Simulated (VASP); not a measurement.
Cr: single point with PBE

Crystal: Cr.

```
Cr
1.0
     2.24113    0.00000    0.00000
     0.00000    2.24113    0.00000
     0.00000    0.00000    2.24113
Cr
1
Cartesian
  0.0000 0.0000 0.0000
```

This cell differs from its parent crystal: volume scaled by 0.88.

```
Program                : VASP 6.6.1
Task                   : single point
Functional             : PBE
Potentials or basis    : VASP PAW PBE potentials, release 64 (Cr_pv)
Cutoff                 : 520 eV
k mesh                 : 15 × 15 × 15
Occupations            : fermi-dirac, width 0.1 eV
Spin                   : no spin polarisation
Dipole correction      : no
Further INCAR settings : ALGO = Normal; EDIFF = 1e-06; NBANDS = 12
```

* Pressure: 32.2 GPa
* Band gap on the k mesh: zero (band 6 reaches 12.62 eV, above the bottom of band 7 at 10.59 eV)

Levels at points of the mesh, in eV from the Fermi level:
```
           k point  band 2  band 3  band 4  band 5  band 6  band 7  band 8  band 9  band 10  band 11
(0.00, 0.00, 0.00)  -42.34  -42.34   -7.81   -3.74   -3.74    2.93    2.93    2.93     7.65    21.28
```

Run time: 11 s on 1 thread of Intel Xeon 6975P-C, with other jobs on the host, peak memory 0.13 GiB.

Caveat: the run has no spin polarisation. Spin polarisation is off, so any magnetic state and its effect on volume and gap are missing.
